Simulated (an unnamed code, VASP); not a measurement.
## Two plane-wave programs on Ge2SbO3

Contents of INCAR:

```
SYSTEM = Ge2SbO3
PREC = Accurate ; ENCUT = 600
EDIFF = 1E-6 ; ISMEAR = 0
SIGMA = 0.1 ; LREAL = .FALSE.
LASPH = .TRUE. ; NELM = 80
ALGO = Fast ; ISIF = 3
LWAVE = .FALSE. ; LCHARG = .FALSE.
GGA = PE ; IBRION = 2
NSW = 100 ; EDIFFG = -0.01
```

File KPOINTS:

```
regular mesh
0
G
  6 6 12
  0 0 0
```

POSCAR

```
Ge2SbO3
1.0
    6.4402308032      0.0000000000      0.0000000000
   -3.2201154016      5.5774034818      0.0000000000
    0.0000000000      0.0000000000      3.0371723881
Ge Sb O
2 1 3
Direct
    0.3333333333      0.6666666667      0.5000000000
    0.6666666667      0.3333333333      0.5000000000
    0.0000000000      0.0000000000      0.5000000000
    0.5000000000      0.0000000000      0.5000000000
    0.0000000000      0.5000000000      0.5000000000
    0.5000000000      0.5000000000      0.5000000000
```

Input for the unnamed code:

```yaml
crystal:
  lattice:
    - [6.4402308032, 0.0, 0.0]
    - [-3.2201154016, 5.5774034818, 0.0]
    - [0.0, 0.0, 3.0371723881]
  atoms:
    - { symbol: Ge, position: [0.3333333333, 0.6666666667, 0.5] }
    - { symbol: Ge, position: [0.6666666667, 0.3333333333, 0.5] }
    - { symbol: Sb, position: [0.0, 0.0, 0.5] }
    - { symbol: O, position: [0.5, 0.0, 0.5] }
    - { symbol: O, position: [0.0, 0.5, 0.5] }
    - { symbol: O, position: [0.5, 0.5, 0.5] }
basis:
  ecutwfc: 420
kpoints:
  mp_grid: { grid: [6, 6, 12] }
hamiltonian:
  xc: pbe
scf:
  occupations: { method: gaussian, width: 0.1 }
output:
  forces: true
  stress: true
  eigenvalues: true
  write_density: true
  write_potential: true
  elf: true
  volumetric_format: npy
relax:
  adjacent_minimum: "off"
  f_tol: 0.01
  max_steps: 80
  cell: { stress_tol: 0.05 }
```

Alike in both runs: task relaxation of cell and atoms; functional PBE; k mesh 6 × 6 × 12; occupations gaussian, width 0.1 eV; no spin polarisation.

|  | VASP | unnamed code |
| --- | --- | --- |
| version | VASP 6.6.1 | unnamed code |
| potentials or method | VASP PAW PBE potentials, release 64 (Ge_d, Sb, O) | scalar-relativistic, plane waves, PAW |
| plane-wave cutoff (eV) | 600 | 420 |
| valence electrons in the cell | 51 | 61 |

The unnamed code gave:

* gap on the k mesh at the Fermi level, each at its own relaxed structure (eV): none
* relaxed volume (Å³/atom): 17.68
* relaxed length of the cell vector where the two differ most in proportion (Å): 2.964

**Question.** What did VASP give for the same quantities?

**Answer.** gap on the k mesh at the Fermi level, each at its own relaxed structure (eV): none; relaxed volume (Å³/atom): 17.62; relaxed length of the cell vector where the two differ most in proportion (Å): 2.956.

A gap of «none» marks a metal or a gap that the smearing closes. VASP's potentials hold 51 valence electrons a cell and the unnamed code's 61, so a difference there can come from the potentials and not from the codes.

Neither program's run includes spin-orbit coupling.

How long it took:

|  | unnamed code | VASP |
| --- | --- | --- |
| wall time | 67 s | not given |
| run on | 1 thread | 1 core |
| processor | Intel Xeon 6975P-C (Granite Rapids) | virtual AMD Turin |
| launch command | `dft run input.yaml --threads 1 --pin off --max-ram 2560MiB --backend cpu --events-out ev --progress --plain --runs-dir out` | `mpirun -np 1 vasp_std > vasp.out` |

Each run was timed once on a host shared with other jobs, which can slow it. The unnamed code's time covers its whole relaxation, of 7 steps. The unnamed code was a development build.
